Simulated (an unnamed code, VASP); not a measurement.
## One calculation of CoO, two programs

The input INCAR:

```
SYSTEM = CoO
PREC     = Accurate       ! precision mode
ENCUT    = 520            ! plane-wave cutoff, eV
EDIFF    = 1E-7           ! SCF threshold, eV
ISMEAR   = 0              ! smearing method
SIGMA    = 0.15           ! smearing width, eV
LREAL    = .False.        ! projectors in reciprocal space
LASPH    = .True.         ! aspherical terms in the spheres
NELM     = 150            ! most SCF steps
ALGO     = Normal         ! electronic algorithm
ISIF     = 2              ! what is computed and relaxed
LWAVE    = .False.        ! write WAVECAR
LCHARG   = .True.         ! write CHGCAR
ISPIN    = 2              ! spin polarisation
MAGMOM   = 2.62 0.29      ! initial moments
LORBIT   = 11             ! projections on sites
LMAXMIX  = 4              ! l up to which the mixer works
GGA      = PE             ! functional
LELF     = .True.         ! ELF
LVHAR    = .True.       
NBANDS   = 18             ! bands
```

The input KPOINTS:

```
Automatic mesh
0
Gamma
  18 18 18
  0 0 0
```

The input POSCAR:

```
CoO
1.0
    1.5054695445      0.8691832468      2.4399269062
   -1.5054695445      0.8691832468      2.4399269062
    0.0000000000     -1.7383664936      2.4399269062
Co O
1 1
Direct
   -0.1992733769      0.1992733769      0.0000000000
    0.5000000000      0.5000000000      0.5000000000
```

Input for the unnamed code:

```yaml
crystal:
  lattice:
    - [1.5054695445, 0.8691832468, 2.4399269062]
    - [-1.5054695445, 0.8691832468, 2.4399269062]
    - [0.0, -1.7383664936, 2.4399269062]
  atoms:
    - { symbol: Co, position: [-0.1992733769, 0.1992733769, 0.0], spin: 2.62 }
    - { symbol: O, position: [0.5, 0.5, 0.5], spin: 0.29 }
basis:
  ecutwfc: 420
kpoints:
  mp_grid: { grid: [18, 18, 18] }
hamiltonian:
  xc: pbe
scf:
  occupations: { method: gaussian, width: 0.15 }
output:
  forces: true
  stress: true
  eigenvalues: true
  populations: true
magnetization:
  spin_polarized: true
```

Alike in both runs: task single point; functional PBE; k mesh 18 × 18 × 18; occupations gaussian, width 0.15 eV; collinear spin.

```csv
,VASP,unnamed code
version,VASP 6.6.1,unnamed code
potentials or method,"VASP PAW PBE potentials, release 64 (Co, O)","scalar-relativistic, plane waves, PAW"
plane-wave cutoff (eV),520,420
valence electrons in the cell,15,23
```

VASP gave:

- gap on the k mesh at the Fermi level (eV): none
- rms of the force components (eV/Å): 1.611
- net moment per atom (μB): 1.35
- size of the moment on the site where the two differ most (μB): 2.29

Question: What did the unnamed code give for the same quantities?

Answer: gap on the k mesh at the Fermi level (eV): none; rms of the force components (eV/Å): 0.834; net moment per atom (μB): 0.04; size of the moment on the site where the two differ most (μB): 0.07.

The net moments are unlike, so the other rows may belong to different states. Site moments also hang on the region over which each program counts them. Atom by atom the forces differ by 0.777 eV/Å (rms over components). A gap of «none» marks a metal or a gap that the smearing closes. VASP's potentials hold 15 valence electrons a cell and the unnamed code's 23, so a difference there can come from the potentials and not from the codes. The unnamed code's warnings: look outside group, minimisation memory short, seeded moment not kept.

How long it took:

|  | unnamed code | VASP |
| --- | --- | --- |
| wall time | 136 s | not given |
| run on | 1 thread | 1 core |
| processor | Intel Xeon 6975P-C (Granite Rapids) | virtual AMD Turin |
| launch command | `dft run input.yaml --threads 1 --pin off --max-ram 2560MiB --backend cpu --events-out ev --progress --plain --runs-dir out` | `mpirun -np 1 vasp_std > vasp.out` |

Each run was timed once on a host shared with other jobs, which can slow it. A run may also have computed things that aren't shown. The unnamed code was a development build.
